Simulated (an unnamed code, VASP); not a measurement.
# Cu: VASP beside the unnamed code

The input INCAR:

```
SYSTEM = Cu
PREC     = Accurate       ! precision mode
ENCUT    = 520            ! plane-wave cutoff, eV
EDIFF    = 1E-7           ! SCF threshold, eV
ISMEAR   = -1             ! smearing method
SIGMA    = 0.1            ! smearing width, eV
LREAL    = .False.        ! projectors in reciprocal space
LASPH    = .True.         ! aspherical terms in the spheres
NELM     = 80             ! most SCF steps
ALGO     = Normal         ! electronic algorithm
ISIF     = 2              ! what is computed and relaxed
LWAVE    = .False.        ! write WAVECAR
LCHARG   = .False.        ! write CHGCAR
GGA      = RE             ! functional
NBANDS   = 24             ! bands
```

The input KPOINTS:

```
regular mesh
0
Gamma
  12 12 16
  0 0 0
```

Contents of POSCAR:

```
Cu
1.0
    4.3219916776      0.0000000000      0.0000000000
   -2.1609958388      3.7429545878      0.0000000000
    0.0000000000      0.0000000000      2.5963947080
Cu
3
Direct
    0.0000000000      1.0000000000      1.0000000000
    0.3333333333      0.6666666667      0.5000000000
    0.6666666667      0.3333333333      0.5000000000
```

Input for the unnamed code:

```yaml
crystal:
  lattice:
    - [4.3219916776, 0.0, 0.0]
    - [-2.1609958388, 3.7429545878, 0.0]
    - [0.0, 0.0, 2.596394708]
  atoms:
    - { symbol: Cu, position: [0.0, 1.0, 1.0] }
    - { symbol: Cu, position: [0.3333333333, 0.6666666667, 0.5] }
    - { symbol: Cu, position: [0.6666666667, 0.3333333333, 0.5] }
hamiltonian:
  xc: revpbe
  pseudopotentials:
    kind: paw
    paw:
      Cu: "pseudopotentials/Cu.paw"
basis:
  ecutwfc: 420
  fft_grid_basis: typed
kpoints:
  mp_grid: { grid: [12, 12, 16], shift: [0, 0, 0] }
magnetization:
  spin_polarized: false
scf:
  occupations: { method: fermi_dirac, width: 0.1 }
output:
  stress: true
```

Alike in both runs: task single point; functional revPBE; k mesh 12 × 12 × 16; occupations fermi-dirac, width 0.1 eV; no spin polarisation.

|  | VASP | unnamed code |
| --- | --- | --- |
| version | VASP 6.6.1 | unnamed code |
| potentials or method | VASP PAW PBE potentials, release 64 (Cu) | plane waves (420 eV) with PAW, scalar-relativistic |
| plane-wave cutoff (eV) | 520 | 420 |
| valence electrons in the cell | 33 | 57 |

VASP gave:

| Item | Value |
| --- | --- |
| pressure (GPa) | -9.9 |

Problem. Which values does the unnamed code return?

Solution. Pressure (GPa): -10.4.

VASP's potentials were made for PBE, not for revPBE. The functional is the same, so the differences come from potentials, cutoffs and numerics. VASP's potentials hold 33 valence electrons a cell and the unnamed code's 57, so a difference there can come from the potentials and not from the codes.
